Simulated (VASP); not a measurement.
Here is a VASP 6.6.1 calculation.

The input INCAR:

```
SYSTEM = Zr
ALGO = Normal
EDIFF = 1E-7
EDIFFG = -0.005
ENCUT = 600
GGA = PE
IBRION = 2
ISIF = 3
ISMEAR = -1
LASPH = .TRUE.
LCHARG = .FALSE.
LREAL = .FALSE.
LWAVE = .FALSE.
NELM = 60
NSW = 60
PREC = Accurate
PSTRESS = 18.0
SIGMA = 0.05
```

File KPOINTS:

```
k-points
0
G
  11 11 11
  0 0 0
```

POSCAR

```
Zr
1.0
    0.0000000000      3.0541243367      3.0541243367
    3.0541243367      0.0000000000      3.0541243367
    3.0541243367      3.0541243367      0.0000000000
Zr
2
Direct
   -0.1250000000     -0.1250000000     -0.1250000000
    0.1250000000      0.1250000000      0.1250000000
```

Potentials or basis: VASP PAW PBE potentials, release 64 (Zr_sv).

Command:

```console
$ cat potpaw_PBE.64/Zr_sv/POTCAR > POTCAR
$ mpirun -np 1 vasp_std > vasp.out
```

(1) Predict the space group after relaxing (to 0.1 Å).

(2) Estimate the relaxed volume.

Answers

(1) Fd-3m (No. 227).

(2) 29.61 Å³/atom.

Caveat: the cell is relaxed towards a set pressure, so the run minimises the enthalpy, not the energy.

The PBE cell relaxation behind this (2 atoms in its input) needed 2.9 min of wall time on one MPI rank of virtual AMD Turin. The host was shared with other jobs.
